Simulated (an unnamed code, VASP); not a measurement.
**One calculation of I, two programs**

The input INCAR:

```
SYSTEM = I
PREC = Accurate
ENCUT = 520
EDIFF = 1E-6
ISMEAR = 1
SIGMA = 0.005
LREAL = .False.
LASPH = .True.
NELM = 100
ALGO = Normal
ISIF = 2
LWAVE = .False.
LCHARG = .True.
GGA = RE
LELF = .True.
LVHAR = .True.
NBANDS = 10
```

File KPOINTS:

```
Automatic mesh
0
Gamma
  18 18 18
  0 0 0
```

The input POSCAR:

```
I
1.0
   -1.6174560000      1.6174560000      4.2648080000
    1.6174560000     -1.6174560000      4.2648080000
    1.6174560000      1.6174560000     -4.2648080000
I
1
Direct
    0.0000000000      0.0000000000      0.0000000000
```

Input for the unnamed code:

```yaml
crystal:
  lattice:
    - [-1.617456, 1.617456, 4.264808]
    - [1.617456, -1.617456, 4.264808]
    - [1.617456, 1.617456, -4.264808]
  atoms:
    - { symbol: I, position: [0.0, 0.0, 0.0] }
kpoints:
  mp_grid: { grid: [18, 18, 18] }
  band_path:
    path:
      - [0.0, 0.0, 0.0]
      - [0.0, 0.0, 0.5]
      - [0.25, 0.25, 0.25]
      - [0.0, 0.5, 0.0]
      - [0.0, 0.0, 0.0]
      - [0.5, 0.5, -0.5]
      - [0.2859588663, 0.7140411337, -0.2859588663]
      - [-0.2859588663, 0.2859588663, 0.2859588663]
      - [0.0, 0.0, 0.0]
    npoints: 5
scf:
  occupations: { method: cold, width: 0.005 }
hamiltonian:
  xc: revpbe
  pseudopotentials: { kind: all_electron, lapw: { basis_error: 0.001 } }
output:
  forces: true
  stress: true
  eigenvalues: true
```

Alike in both runs: task single point; functional revPBE; k mesh 18 × 18 × 18; no spin polarisation.

|  | VASP | unnamed code |
| --- | --- | --- |
| version | VASP 6.6.1 | unnamed code |
| potentials or method | VASP PAW PBE potentials, release 64 (I), cutoff 520 eV | all-electron LAPW, scalar-relativistic |
| occupations | methfessel-paxton of order 1, width 0.005 eV | cold, width 0.005 eV |

VASP gave:

* gap on the k mesh at the Fermi level (eV): none
* pressure (GPa): 1.0
* traceless stress, the component that is largest in VASP (GPa): -0.01

**Question.** What did the unnamed code give for the same quantities?

**Answer.** gap on the k mesh at the Fermi level (eV): none; pressure (GPa): 1.0; traceless stress, the component that is largest in VASP (GPa): -0.05.

VASP's potentials were made for PBE, not for revPBE. A gap of «none» marks a metal or a gap that the smearing closes. The unnamed code ran all-electron here, and VASP with PAW potentials.

Spin-orbit coupling is off throughout.

Cost of the runs:

- unnamed code: 33 s of wall time on 1 thread of an Arm Neoverse V2, started by `dft run input.yaml --threads 1 --pin off --max-ram 2048MiB --backend cpu --events-out ev --progress --plain --runs-dir out`.

Each time is that of a single run on a host shared with other jobs, which can slow it. A time includes anything else that the run computed. The unnamed code was a development build. These times show the scale of the cost.
